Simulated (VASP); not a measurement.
A run of VASP 6.6.1:

The input INCAR:

```
PREC = Accurate
ENCUT = 520
EDIFF = 1E-7
ISMEAR = 0
SIGMA = 0.1
LREAL = False
LASPH = True
NELM = 150
ALGO = Normal
ISIF = 2
LWAVE = False
LCHARG = False
ISPIN = 2
MAGMOM = 0.05 0.05 0.05 1.43
LORBIT = 11
NUPDOWN = 1.5
LMAXMIX = 4
GGA = PS
NBANDS = 38
```

The input KPOINTS:

```
regular mesh
0
Gamma
  10 10 10
```

POSCAR

```
CoGe3
1.0
    3.9257872121      0.0000000000      0.0000000000
    0.0000000000      3.9257872121      0.0000000000
    0.0000000000      0.0000000000      3.9257872121
Ge Co
3 1
Direct
    0.0000000000      0.5000000000      0.5000000000
    0.5000000000      0.0000000000      0.5000000000
    0.5000000000      0.5000000000      0.0000000000
    0.0000000000      0.0000000000      0.0000000000
```

Potentials or basis: VASP PAW PBE potentials, release 64 (Ge_d, Co).

Run with:

```sh
$ cat potpaw_PBE.64/Ge_d/POTCAR potpaw_PBE.64/Co/POTCAR > POTCAR
$ mpirun -np 1 vasp_std > vasp.out
```

Hardware: 1 thread of AMD EPYC 7R13 Processor (Zen 3), on a shared host.

How long does it take, and how much memory?

Wall time 5 min on 1 thread of AMD EPYC 7R13 Processor (Zen 3), with other jobs on the host, peak memory 0.28 GiB. Counts: scf iterations 18, k points 56.
